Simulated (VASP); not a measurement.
Write the native input for VASP 6.6.1 that does the following.

| Quantity | Value |
| --- | --- |
| Task | single point |
| Functional | LDA |
| Potentials or basis | VASP PAW LDA potentials, release 64 (Ti_sv, O) |
| Cutoff | 600 eV |
| k mesh | 7 × 7 × 7 |
| Occupations | gaussian, width 0.01 eV |
| Spin | no spin polarisation |
| Dipole correction | no |
| Further INCAR settings | ALGO = Normal; EDIFF = 1e-06; NBANDS = 33 |

The structure of TiO2 lies in POSCAR:

```
TiO2
1.0
   -1.9236980000      1.9193460000      4.6826100000
    1.9236980000     -1.9193460000      4.6826100000
    1.9236980000      1.9193460000     -4.6826100000
Ti O
2 4
Direct
   -0.0002202624     -0.0002202624      0.0000000000
    0.7502202624      0.2502202624      0.5000000000
    0.2091720011      0.2091720011      0.0000000000
    0.9591145624      0.4591145624      0.5000000000
    0.5408279989      0.0408279989      0.5000000000
    0.7908854376      0.7908854376      0.0000000000
```

One way to write it, as run:

INCAR

```
PREC = Accurate ; ENCUT = 600
EDIFF = 1E-6 ; ISMEAR = 0
SIGMA = 0.01 ; LREAL = F
LASPH = T ; NELM = 120
ALGO = Normal ; ISIF = 2
LWAVE = F ; LCHARG = F
GGA = CA ; NBANDS = 33
GGA_COMPAT = F
```

KPOINTS

```
regular mesh
0
Gamma
  7 7 7
```

Potentials or basis: VASP PAW LDA potentials, release 64 (Ti_sv, O).

Run with:

```console
$ cat potpaw_LDA.64/Ti_sv/POTCAR potpaw_LDA.64/O/POTCAR > POTCAR
$ mpirun -np 1 vasp_std > vasp.out
```

It gave:

| Item | Value |
| --- | --- |
| Pressure | -9.0 GPa |
| Largest force | 0.045 eV/Å |
| Band gap on the k mesh | 1.90 eV (least direct gap 2.27 eV) |

Caveat: the stress differs along the axes, from -11 to -5 GPa.

It took 4.4 min on 1 thread of Intel(R) Xeon(R) Processor (Emerald Rapids), with other jobs on the host, peak memory 0.34 GiB.
